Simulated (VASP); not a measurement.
# PtS2 in VASP: a series of runs

The runs below take PtS2 through single point, with PBE, r2SCAN.

Program: VASP 6.6.1. These are calculated values, not measurements. Logs are shortened: lines on timing, memory, paths and dates and some standing lists are left out, and cuts for length are marked.

## Step 1: The cell of the first run

The cell holds a slab with vacuum, 3 atoms: a = 3.538 Å, b = 3.538 Å, c = 29.685 Å, α = 90.00°, β = 90.00°, γ = 120.00°.

## Step 2: Single point, PBE

Contents of INCAR:

```
ALGO = Normal
DIPOL = 0.5 0.5 0.303
EDIFF = 1E-6
ENCUT = 400
GGA = PE
GGA_COMPAT = F
IDIPOL = 3
ISIF = 2
ISMEAR = 0
LASPH = T
LCHARG = T
LDIPOL = T
LELF = T
LREAL = F
LVACPOTAV = T
LVHAR = T
LWAVE = F
NBANDS = 18
NELM = 120
NELMDL = -8
PREC = Accurate
SIGMA = 0.01
```

Contents of KPOINTS:

```
k-points
0
Gamma
  12 12 1
```

Contents of POSCAR:

```
PtS2
1.0
    3.5380018937      0.0000000000      0.0000000000
   -1.7690009468      3.0639995186      0.0000000000
    0.0000000000      0.0000000000     29.6849614792
Pt S
1 2
Direct
    0.0000000000      0.0000000000      0.3031838194
    0.3333333333      0.6666666667      0.3449446990
    0.6666666667      0.3333333333      0.2614229398
```

Potentials or basis: VASP PAW PBE potentials, release 64 (Pt, S).

Started as:

```sh
> cat potpaw_PBE.64/Pt/POTCAR potpaw_PBE.64/S/POTCAR > POTCAR
> mpirun -np 1 vasp_std > vasp.out
```

OUTCAR:

```text
EDIFF = 1E-6
   ENCUT = 400
   GGA = PE
   ISIF = 2
   ISMEAR = 0
   LASPH = T
   LREAL = F
   NELM = 120
   NELMDL = -8
   PREC = Accurate

 ion  position               nearest neighbor table
   1  0.000  0.000  0.303-   3 2.39   2 2.39   3 2.39   2 2.39   3 2.39   2 2.39
   2  0.333  0.667  0.345-   1 2.39   1 2.39   1 2.39
   3  0.667  0.333  0.261-   1 2.39   1 2.39   1 2.39

  LATTYP: Found a hexagonal cell.
 ALAT       =     3.5380018937
 C/A-ratio  =     8.3903181431

  Lattice vectors:

 A1 = (   3.5380018937,   0.0000000000,   0.0000000000)
 A2 = (  -1.7690009468,   3.0639995186,   0.0000000000)
 A3 = (   0.0000000000,   0.0000000000,  29.6849614792)

Analysis of symmetry for initial positions (statically):
=====================================================================
 Subroutine PRICEL returns:
 Original cell was already a primitive cell.

 Routine SETGRP: Setting up the symmetry group for a
 hexagonal supercell.

 Subroutine GETGRP returns: Found 12 space group operations
 (whereof  6 operations were pure point group operations)
 out of a pool of 24 trial point group operations.

The static configuration has the point symmetry C_3v.
 The point group associated with its full space group is D_3d.

Analysis of symmetry for dynamics (positions and initial velocities):
=====================================================================
 Subroutine PRICEL returns:
 Original cell was already a primitive cell.

 Routine SETGRP: Setting up the symmetry group for a
 hexagonal supercell.

 Subroutine GETGRP returns: Found 12 space group operations
 (whereof  6 operations were pure point group operations)
 out of a pool of 24 trial point group operations.

The dynamic configuration has the point symmetry C_3v.
 The point group associated with its full space group is D_3d.

 Subroutine INISYM returns: Found 12 space group operations
 (whereof  6 operations are pure point group operations),
 and found     1 'primitive' translations

----------------------------------------------------------------------------------------

                                     Primitive cell

  volume of cell :     321.7979

  direct lattice vectors                    reciprocal lattice vectors
     3.538001894  0.000000000  0.000000000     0.282645411  0.163185404  0.000000000
    -1.769000947  3.063999519  0.000000000     0.000000000  0.326370808  0.000000000
     0.000000000  0.000000000 29.684961479     0.000000000  0.000000000  0.033687091

  length of vectors
     3.538001894  3.538001894 29.684961479     0.326370808  0.326370808  0.033687091

  position of ions in fractional coordinates (direct lattice)
     0.000000000  0.000000000  0.303183819
     0.333333333  0.666666667  0.344944699
     0.666666667  0.333333333  0.261422940

  ion indices of the primitive-cell ions
   primitive index   ion index
                 1           1
                 2           2
                 3           3

----------------------------------------------------------------------------------------

 KPOINTS: k-points

Automatic generation of k-mesh.
 Grid dimensions read from file:
 generate k-points for:   12   12    1

 Generating k-lattice:

  Cartesian coordinates                     Fractional coordinates (reciprocal lattice)
     0.023553784  0.013598784  0.000000000     0.083333333  0.000000000  0.000000000
     0.000000000  0.027197567  0.000000000     0.000000000  0.083333333  0.000000000
     0.000000000  0.000000000  0.033687091     0.000000000  0.000000000  1.000000000

  Length of vectors
     0.027197567  0.027197567  0.033687091

  Shift w.r.t. Gamma in fractional coordinates (k-lattice)
     0.000000000  0.000000000  0.000000000

 Subroutine IBZKPT returns following result:
 ===========================================

 Found     19 irreducible k-points:

 Following reciprocal coordinates:
            Coordinates               Weight
  0.000000  0.000000  0.000000      1.000000
  0.083333  0.000000  0.000000      6.000000
  0.166667  0.000000  0.000000      6.000000
  0.250000 -0.000000  0.000000      6.000000
  0.333333 -0.000000  0.000000      6.000000
  0.416667  0.000000  0.000000      6.000000
[... 11 lines left out ...]
  0.333333  0.250000  0.000000     12.000000
  0.333333  0.333333  0.000000      2.000000
   k-points           NKPTS =     19   k-points in BZ     NKDIM =     19   number of bands    NBANDS=     18
   number of dos      NEDOS =    301   number of ions     NIONS =      3
   total plane-waves  NPLWV = 112896
   dimension x,y,z NGX =    24 NGY =   24 NGZ =  196
   dimension x,y,z NGXF=    48 NGYF=   48 NGZF=  392
   ions per type =               1   2
   NGX,Y,Z   is equivalent  to a cutoff of  11.28, 11.28, 10.98 a.u.
   NGXF,Y,Z  is equivalent  to a cutoff of  22.55, 22.55, 21.95 a.u.
 SYSTEM =  unknown system
   PREC   = accura    normal or accurate (medium, high low for compatibility)
   ISTART =      0    job   : 0-new  1-cont  2-samecut
   ICHARG =      2    charge: 1-file 2-atom 10-const
   ISPIN  =      1    spin polarized calculation?
   LNONCOLLINEAR =      F non collinear calculations
   LSORBIT =      F    spin-orbit coupling
   LASPH  =      T    aspherical Exc in radial PAW
   ENCUT  =  400.0 eV  29.40 Ry    5.42 a.u.   5.77  5.77 48.41*2*pi/ulx,y,z
   NELM   =    120;   NELMIN=  2; NELMDL= -8     # of ELM steps
   EDIFF  = 0.1E-05   stopping-criterion for ELM
   LREAL  =      F    real-space projection
[... 7 lines left out ...]
   TEBEG  =    0.0;   TEEND  =   0.0 temperature during run
   PSTRESS=    0.0 pullay stress
   NELECT =      22.0000    total number of electrons
   NUPDOWN=      -1.0000    fix difference up-down
   EMIN   =  10.00;   EMAX   =-10.00  energy-range for DOS
   EFERMI =   0.00;   METHOD = LEGACY
   ISMEAR =     0;   SIGMA  =   0.01  broadening in eV -4-tet -1-fermi 0-gaus
   EFERMI_NEDOS =   21; number of points for ismear=-14 and -15
   IALGO  =     38    algorithm
   IMIX   =      4    mixing-type and parameters
     AMIX     =   0.40;   BMIX     =  1.00
     AMIX_MAG =   1.60;   BMIX_MAG =  1.00
  volume/ion in A,a.u.               =     107.27       723.87
  Fermi-wavevector in a.u.,A,eV,Ry     =   0.669403  1.264989  6.096785  0.448101
  Thomas-Fermi vector in A             =   1.744608
   LORBIT       =      0    0 simple, 1 ext, 2 COOP (PROOUT), +10 PAW based schemes
   GGA     = PE    functional components
   LHFCALC =     F    Hartree Fock is set to
   AEXX    =    0.0000 exact exchange contribution
   IVDW    =     0    specifies the selected vdW correction
   LEPSILON=     F    determine dielectric tensor
   LRPA    =     F    only Hartree local field effects (RPA)
 non-spin polarized calculation
 Gauss-broadening in eV      SIGMA  =   0.01
  energy-cutoff  :      400.00
  volume of cell :      321.80
 maximum number of plane-waves:      5892
 NGX is ok and might be reduce to    24
   NGX = 11   NGY = 11   NGZ = 97

 dipolmoment           0.000000      0.000000     -0.000000 electrons x Angstroem

 number of electron      21.9999989 magnetization

 dipolmoment           0.000000      0.000000      0.000014 electrons x Angstroem

 Free energy of the ion-electron system (eV)
  ---------------------------------------------------
  ext. energy  EPLUGINS =         0.00000000
  ---------------------------------------------------
  free energy    TOTEN  =       -15.45057027 eV

  energy without entropy =      -15.45057027  energy(sigma->0) =      -15.45057027

 E-fermi :  -4.1529     XC(G=0):  -2.2700

 val. band max:       -4.2634349517   @ k =   0.1667   0.1667   0.0000
 cond. band min:      -2.4318349764   @ k =   0.2500  -0.0000   0.0000
 fundamental gap:      1.8315999753
 Fermi energy:        -4.1529210229

 k-point     1 :       0.0000    0.0000    0.0000
  band No.  band energies     occupation
      1     -18.3146      2.00000
      2     -16.0951      2.00000
      3      -9.8174      2.00000
      4      -9.8174      2.00000
      5      -9.5387      2.00000
      6      -7.1436      2.00000
[... 10 lines left out ...]
     17       2.0387      0.00000
     18       2.3958      0.00000

 k-point     2 :       0.0833    0.0000    0.0000
  band No.  band energies     occupation
      1     -18.2266      2.00000
      2     -16.1139      2.00000
      3      -9.8122      2.00000
      4      -9.7627      2.00000
      5      -9.4574      2.00000
      6      -7.2776      2.00000
[... 10 lines left out ...]
     17       2.3022      0.00000
     18       2.5534      0.00000

 k-point     3 :       0.1667    0.0000    0.0000
  band No.  band energies     occupation
      1     -17.9734      2.00000
      2     -16.1657      2.00000
      3      -9.7777      2.00000
      4      -9.6169      2.00000
      5      -9.2262      2.00000
      6      -7.7216      2.00000
[... 10 lines left out ...]
     17       2.7480      0.00000
     18       2.7833      0.00000

 k-point     4 :       0.2500   -0.0000    0.0000
  band No.  band energies     occupation
      1     -17.5913      2.00000
      2     -16.2360      2.00000
      3      -9.7105      2.00000
      4      -9.4389      2.00000
      5      -8.9489      2.00000
      6      -8.3310      2.00000
[... 270 lines left out ...]
      4      -9.3945      2.00000
      5      -8.8288      2.00000
      6      -8.0230      2.00000
[... 10 lines left out ...]
     17       5.0524      0.00000
     18       5.1079      0.00000

 k-point    18 :       0.3333    0.2500    0.0000
  band No.  band energies     occupation
      1     -16.4574      2.00000
      2     -16.3668      2.00000
      3      -9.9765      2.00000
      4      -9.4255      2.00000
      5      -8.9450      2.00000
      6      -7.8246      2.00000
[... 10 lines left out ...]
     17       5.1662      0.00000
     18       5.6021      0.00000

 k-point    19 :       0.3333    0.3333    0.0000
  band No.  band energies     occupation
      1     -16.3771      2.00000
      2     -16.3771      2.00000
      3      -9.6349      2.00000
      4      -9.4429      2.00000
      5      -9.4428      2.00000
      6      -7.7243      2.00000
[... 10 lines left out ...]
     17       5.2089      0.00000
     18       5.3178      0.00000

------------------------ aborting loop because EDIFF is reached ----------------------------------------

  FORCE on cell =-STRESS in cart. coord.  units (eV):
  Direction    XX          YY          ZZ          XY          YZ          ZX
  --------------------------------------------------------------------------------------
  -------------------------------------------------------------------------------------
  Total        0.8759836      0.8759836      0.1922749      0.0000000      0.0000000      0.0000000
  in kB        4.3613739      4.3613739      0.9573040      0.0000000      0.0000000      0.0000000
  external PRESSURE =       3.2266840 kB  Pullay stress =       0.0000000 kB

 VOLUME and BASIS-vectors are now :
 -----------------------------------------------------------------------------
  energy-cutoff  :      400.00
  volume of cell :      321.80
      direct lattice vectors                 reciprocal lattice vectors
     3.538001894  0.000000000  0.000000000     0.282645411  0.163185404  0.000000000
    -1.769000947  3.063999519  0.000000000     0.000000000  0.326370808  0.000000000
     0.000000000  0.000000000 29.684961479     0.000000000  0.000000000  0.033687091

 POSITION                                       TOTAL-FORCE (eV/Angst)
 -----------------------------------------------------------------------------------
      0.00000      0.00000      9.00000        -0.000000     -0.000000     -0.000000
     -0.00000      2.04267     10.23967        -0.000000      0.000000      0.083787
      1.76900      1.02133      7.76033         0.000000     -0.000000     -0.083787
 -----------------------------------------------------------------------------------
    total drift:                                0.000000      0.000000      0.000156

  FREE ENERGIE OF THE ION-ELECTRON SYSTEM (eV)
  ---------------------------------------------------
  free  energy   TOTEN  =       -15.4505702692 eV

  energy  without entropy=      -15.4505702692  energy(sigma->0) =      -15.45057027

 vacuum level on the upper side and lower side of the slab         2.080         2.080
```

Wall time 2.8 min (1 thread of Intel Xeon 8481C, shared host); peak memory 0.35 GiB.

What came out:

* Free energy: -15.4506 eV
* Largest force: 0.084 eV/Å
* Band gap on the k mesh: 1.83 eV (least direct gap 1.98 eV)

Forces in eV/Å, atoms in the order of the input:
```
Pt   0.000  0.000  0.000
S    0.000  0.000  0.084
S    0.000  0.000 -0.084
```

Caveat: spin-orbit coupling is left out, which moves the levels of the heavy elements.

(Part 1 of 2 ends here.)
